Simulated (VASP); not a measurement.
# Rh (Fm-3m) in VASP: single point with PBEsol

Aim: the single point of Rh with PBEsol.

All numbers are computed with VASP 6.6.1; they aren't measurements. Logs are shortened: lines on timing, memory, paths and dates and some standing lists are left out, and cuts for length are marked.

## 1. The cell of the first run

It takes space group Fm-3m (No. 225, cubic). The conventional cell has a = 3.780 Å, b = 3.780 Å, c = 3.780 Å, α = 90.00°, β = 90.00°, γ = 90.00°. Within 3.5 Å of Rh (site symmetry m-3m) lie 12 Rh at 2.67 Å.

## 2. Single point, PBEsol

Contents of INCAR:

```
PREC = Accurate ; ENCUT = 500
EDIFF = 1E-6 ; ISMEAR = 0
SIGMA = 0.1 ; LREAL = False
LASPH = True ; NELM = 120
ALGO = Normal ; ISIF = 2
LWAVE = False ; LCHARG = False
GGA = PS ; NBANDS = 14
GGA_COMPAT = False
```

Contents of KPOINTS:

```
regular mesh
0
Gamma
  18 18 18
```

Contents of POSCAR:

```
Rh
1.0
    0.0000000000      1.8900012875      1.8900012875
    1.8900012875      0.0000000000      1.8900012875
    1.8900012875      1.8900012875      0.0000000000
Rh
1
Direct
    0.0000000000      0.0000000000      0.0000000000
```

Potentials or basis: VASP PAW PBE potentials, release 64 (Rh_pv).

Command:

```bash
$ cat potpaw_PBE.64/Rh_pv/POTCAR > POTCAR
$ mpirun -np 1 vasp_std > vasp.out
```

OUTCAR:

```text
PREC = Accurate
   ENCUT = 500
   EDIFF = 1E-6
   ISMEAR = 0
   LREAL = False
   LASPH = True
   NELM = 120
   ISIF = 2
   GGA = PS

 ion  position               nearest neighbor table
   1  0.000  0.000  0.000-

  LATTYP: Found a face centered cubic cell.
 ALAT       =     3.7800025750

  Lattice vectors:

 A1 = (   0.0000000000,   1.8900012875,   1.8900012875)
 A2 = (   1.8900012875,   0.0000000000,   1.8900012875)
 A3 = (   1.8900012875,   1.8900012875,   0.0000000000)

Analysis of symmetry for initial positions (statically):
=====================================================================
 Subroutine PRICEL returns:
 Original cell was already a primitive cell.

 Routine SETGRP: Setting up the symmetry group for a
 face centered cubic supercell.

 Subroutine GETGRP returns: Found 48 space group operations
 (whereof 48 operations were pure point group operations)
 out of a pool of 48 trial point group operations.

The static configuration has the point symmetry O_h .

Analysis of symmetry for dynamics (positions and initial velocities):
=====================================================================
 Subroutine PRICEL returns:
 Original cell was already a primitive cell.

 Routine SETGRP: Setting up the symmetry group for a
 face centered cubic supercell.

 Subroutine GETGRP returns: Found 48 space group operations
 (whereof 48 operations were pure point group operations)
 out of a pool of 48 trial point group operations.

The dynamic configuration has the point symmetry O_h .

 Subroutine INISYM returns: Found 48 space group operations
 (whereof 48 operations are pure point group operations),
 and found     1 'primitive' translations

----------------------------------------------------------------------------------------

                                     Primitive cell

  volume of cell :      13.5026

  direct lattice vectors                    reciprocal lattice vectors
     0.000000000  1.890001288  1.890001288    -0.264550084  0.264550084  0.264550084
     1.890001288  0.000000000  1.890001288     0.264550084 -0.264550084  0.264550084
     1.890001288  1.890001288  0.000000000     0.264550084  0.264550084 -0.264550084

  length of vectors
     2.672865454  2.672865454  2.672865454     0.458214187  0.458214187  0.458214187

  position of ions in fractional coordinates (direct lattice)
     0.000000000  0.000000000  0.000000000

  ion indices of the primitive-cell ions
   primitive index   ion index
[... 75 lines left out ...]
   EDIFFG = 0.1E-04   stopping-criterion for IOM
   NSW    =      0    number of steps for IOM
   IBRION =     -1    ionic relax: 0-MD 1-quasi-New 2-CG
   NFREE  =      0    steps in history (QN), initial steepest desc. (CG)
   ISIF   =      2    stress and relaxation
   ISYM   =      2    0-nonsym 1-usesym 2-fastsym
   POTIM  = 0.5000    time-step for ionic-motion
   TEBEG  =    0.0;   TEEND  =   0.0 temperature during run
   PSTRESS=    0.0 pullay stress
   NELECT =      15.0000    total number of electrons
   NUPDOWN=      -1.0000    fix difference up-down
   EMIN   =  10.00;   EMAX   =-10.00  energy-range for DOS
   EFERMI =   0.00;   METHOD = LEGACY
   ISMEAR =     0;   SIGMA  =   0.10  broadening in eV -4-tet -1-fermi 0-gaus
   EFERMI_NEDOS =   21; number of points for ismear=-14 and -15
   IALGO  =     38    algorithm
   IMIX   =      4    mixing-type and parameters
     AMIX     =   0.40;   BMIX     =  1.00
     AMIX_MAG =   1.60;   BMIX_MAG =  1.00
  volume/ion in A,a.u.               =      13.50        91.12
  Fermi-wavevector in a.u.,A,eV,Ry     =   1.695508  3.204045 39.113308  2.874747
  Thomas-Fermi vector in A             =   2.776539
   LORBIT       =      0    0 simple, 1 ext, 2 COOP (PROOUT), +10 PAW based schemes
   GGA     = PS    functional components
   LHFCALC =     F    Hartree Fock is set to
   AEXX    =    0.0000 exact exchange contribution
   IVDW    =     0    specifies the selected vdW correction
   LEPSILON=     F    determine dielectric tensor
   LRPA    =     F    only Hartree local field effects (RPA)
 non-spin polarized calculation
 Gauss-broadening in eV      SIGMA  =   0.10
  energy-cutoff  :      500.00
  volume of cell :       13.50
 maximum number of plane-waves:       351
   NGX =  9   NGY =  9   NGZ =  9

 number of electron      15.0000006 magnetization

 Free energy of the ion-electron system (eV)
  ---------------------------------------------------
  ext. energy  EPLUGINS =         0.00000000
  ---------------------------------------------------
  free energy    TOTEN  =        -8.14113468 eV

  energy without entropy =       -8.13454531  energy(sigma->0) =       -8.13783999

 E-fermi :  12.0971     XC(G=0): -14.3356

 val. band max:       12.0903328184   @ k =   0.5000   0.2222   0.1111
 cond. band min:      12.0999411278   @ k =   0.5000   0.3889   0.0556
 fundamental gap:      0.0096083094
 Fermi energy:        12.0970585697

 k-point     1 :       0.0000    0.0000    0.0000
  band No.  band energies     occupation
      1     -34.2809      2.00000
      2     -34.2809      2.00000
      3     -34.2809      2.00000
      4       3.9010      2.00000
      5       8.9035      2.00000
      6       8.9035      2.00000
      7       8.9035      2.00000
      8      11.0762      2.00000
      9      11.0762      2.00000
     10      28.0094      0.00000
     11      32.3937      0.00000
     12      33.5629      0.00000
     13      33.5629      0.00000
     14      33.5629      0.00000
[... 377 lines left out ...]
      1     -34.6599      2.00000
      2     -34.3580      2.00000
      3     -34.3239      2.00000
      4       5.7624      2.00000
      5       8.5430      2.00000
      6       9.3084      2.00000
      7       9.3633      2.00000
      8      10.8687      2.00000
      9      11.5739      2.00000
     10      27.6215      0.00000
     11      29.8115      0.00000
     12      32.3956      0.00000
     13      35.1438      0.00000
     14      36.9733      0.00000

 [... further k-points ...]
[... 5 lines left out ...]
  --------------------------------------------------------------------------------------
  -------------------------------------------------------------------------------------
  Total       -0.0035706     -0.0035706     -0.0035706      0.0000000      0.0000000      0.0000000
  in kB       -0.4236786     -0.4236786     -0.4236786      0.0000000      0.0000000      0.0000000
  external PRESSURE =      -0.4236786 kB  Pullay stress =       0.0000000 kB

 VOLUME and BASIS-vectors are now :
 -----------------------------------------------------------------------------
  energy-cutoff  :      500.00
  volume of cell :       13.50
      direct lattice vectors                 reciprocal lattice vectors
     0.000000000  1.890001288  1.890001288    -0.264550084  0.264550084  0.264550084
     1.890001288  0.000000000  1.890001288     0.264550084 -0.264550084  0.264550084
     1.890001288  1.890001288  0.000000000     0.264550084  0.264550084 -0.264550084

 POSITION                                       TOTAL-FORCE (eV/Angst)
 -----------------------------------------------------------------------------------
      0.00000      0.00000      0.00000        -0.000000      0.000000      0.000000
 -----------------------------------------------------------------------------------
    total drift:                                0.000000      0.000000      0.000000

  FREE ENERGIE OF THE ION-ELECTRON SYSTEM (eV)
  ---------------------------------------------------
  free  energy   TOTEN  =        -8.1411346788 eV

  energy  without entropy=       -8.1345453063  energy(sigma->0) =       -8.13783999
```

OSZICAR:

```text
N       E                     dE             d eps       ncg     rms          rms(c)
DAV:   1     0.118394857201E+03    0.11839E+03   -0.85223E+03  5466   0.112E+03
DAV:   2    -0.718383900685E+01   -0.12558E+03   -0.12004E+03  6012   0.338E+02
DAV:   3    -0.876923316017E+01   -0.15854E+01   -0.15830E+01  6462   0.417E+01
DAV:   4    -0.877511486768E+01   -0.58817E-02   -0.58815E-02  6324   0.260E+00
DAV:   5    -0.877516421393E+01   -0.49346E-04   -0.49346E-04  6318   0.210E-01    0.115E+01
DAV:   6    -0.816868932684E+01    0.60647E+00   -0.98516E-01  5790   0.139E+01    0.363E+00
DAV:   7    -0.814608268247E+01    0.22607E-01   -0.23262E-02  6252   0.186E+00    0.164E+00
DAV:   8    -0.814140880968E+01    0.46739E-02   -0.51386E-03  5784   0.991E-01    0.254E-01
DAV:   9    -0.814112933904E+01    0.27947E-03   -0.26860E-04  5682   0.234E-01    0.263E-02
DAV:  10    -0.814113454098E+01   -0.52019E-05   -0.25626E-06  6272   0.183E-02    0.633E-03
DAV:  11    -0.814113467878E+01   -0.13781E-06   -0.69359E-07  2940   0.117E-02
   1 F= -.81411347E+01 E0= -.81378400E+01  d E =-.658937E-02
```

stdout:

```text
POSCAR found type information on POSCAR Rh
 POSCAR found :  1 types and       1 ions
 scaLAPACK will be used
 -----------------------------------------------------------------------------
|                                                                             |
|                                                                             |
|     You enforced a specific xc type in the INCAR file but a different       |
|     I HOPE YOU KNOW WHAT YOU ARE DOING!                                     |
|                                                                             |
 -----------------------------------------------------------------------------

 LDA part: xc-table for (Slater+PW92), standard interpolation
 POSCAR, INCAR and KPOINTS ok, starting setup
 FFT: planning ... GRIDC
 FFT: planning ... GRID_SOFT
 FFT: planning ... GRID
 WAVECAR not read
 entering main loop
```

It took 21 s on 1 thread of Intel Xeon (Emerald Rapids), shared host; peak memory 0.15 GiB.

Results:

```
Free energy            : -8.1411 eV
Pressure               : 0.0 GPa
Band gap on the k mesh : zero (an odd number of electrons rules out a gap without spin polarisation)
```

Levels at points of the mesh, in eV from the Fermi level:
```tsv
k point	band 5	band 6	band 7	band 8	band 9	band 10
(0.00, 0.00, 0.00)	-3.19	-3.19	-3.19	-1.02	-1.02	15.91
(0.50, 0.00, 0.00)	-3.27	-3.27	0.59	0.59	0.62	8.77
(0.50, 0.50, 0.00)	-6.15	0.57	1.01	1.01	3.19	12.45
```

Caveat: the PAW data sets were made with another functional, which shifts forces and pressure a little.
